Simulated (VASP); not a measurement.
A run of VASP 6.6.1:

The input INCAR:

```
SYSTEM = AlNi
ALGO = Normal ; EDIFF = 1E-6
ENCUT = 520 ; GGA = PE
ISIF = 2 ; ISMEAR = -1
ISPIN = 2 ; LASPH = .True.
LCHARG = .False. ; LMAXMIX = 4
LORBIT = 11 ; LREAL = .False.
LWAVE = .False. ; MAGMOM = 1 0
NBANDS = 18 ; NELM = 150
PREC = Accurate ; SIGMA = 0.05
```

File KPOINTS:

```
k-points
0
Gamma
  11 11 7
  0 0 0
```

POSCAR

```
AlNi
1.0
    2.3309565903     -1.4130331573      0.0000000000
    2.3309565903      1.4130331573      0.0000000000
   -1.3743010865      0.0000000000      3.9319075144
Ni Al
1 1
Direct
    0.5000000000      0.5000000000      0.5000000000
    0.0000000000      0.0000000000      0.0000000000
```

Potentials or basis: VASP PAW PBE potentials, release 64 (Ni, Al).

Launch:

```console
$ cat potpaw_PBE.64/Ni/POTCAR potpaw_PBE.64/Al/POTCAR > POTCAR
$ mpirun -np 1 vasp_std > vasp.out
```

Hardware: 1 thread of Intel(R) Xeon(R) 6975P-C (Granite Rapids), with other jobs on the host.

Task: How long does it take, and how much memory?

Result: Wall time 68 s on 1 thread of Intel(R) Xeon(R) 6975P-C (Granite Rapids) (shared host), peak memory 0.27 GiB. Counts: scf iterations 14, k points 234.
